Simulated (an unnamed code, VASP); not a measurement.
**Two plane-wave programs on NaHF2**

```
CELL_PARAMETERS angstrom
1.73700 1.00286 4.58333
-1.73700 1.00286 4.58333
0.00000 -2.00571 4.58333
ATOMIC_POSITIONS crystal
Na 0.00000 0.00000 0.00000
H 0.52937 0.42914 0.54849
F 0.41760 0.41760 0.41760
F 0.58240 0.58240 0.58240
```

Change from the starting cell: one atom moved.

Alike in both runs: task single point; functional PBEsol; k mesh 9 × 9 × 9; occupations gaussian, width 0.02 eV; no spin polarisation.

```csv
,VASP,unnamed code
version,VASP 6.6.1,unnamed code
potentials or method,"VASP PAW PBE potentials, release 64 (Na_pv, H, F), cutoff 520 eV","scalar-relativistic, plane waves, PAW"
valence electrons in the cell,22,24
```

The unnamed code gave:

| Item | Value |
| --- | --- |
| gap on the k mesh at the Fermi level (eV) | 6.67 |
| least direct gap on the mesh (eV) | 6.67 |
| pressure (GPa) | -0.3 |
| traceless stress, the component that is largest in VASP (GPa) | 0.44 |
| rms of the force components (eV/Å) | 0.404 |

Problem. Which values does VASP return?

Solution. gap on the k mesh at the Fermi level (eV): 6.65; least direct gap on the mesh (eV): 6.65; pressure (GPa): -0.4; traceless stress, the component that is largest in VASP (GPa): 0.83; rms of the force components (eV/Å): 0.399.

VASP's potentials were made for PBE, not for PBEsol. Atom by atom the forces differ by 0.029 eV/Å (rms over components). VASP's potentials hold 22 valence electrons a cell and the unnamed code's 24, so a difference there can come from the potentials and not from the codes.

How long it took:

|  | VASP | unnamed code |
| --- | --- | --- |
| wall time | not given | 23 s |
| run on | 1 core | 1 thread |
| processor | virtual AMD Turin | Arm Neoverse V2 |
| launch command | `mpirun -np 1 vasp_std > vasp.out` | `dft run input.yaml --threads 1 --pin off --max-ram 2560MiB --backend cpu --events-out ev --progress --plain --runs-dir out` |

Each run was timed once on a shared host, so it is rough. A time includes anything else that the run computed. The unnamed code was a development build. These times show the scale of the cost.
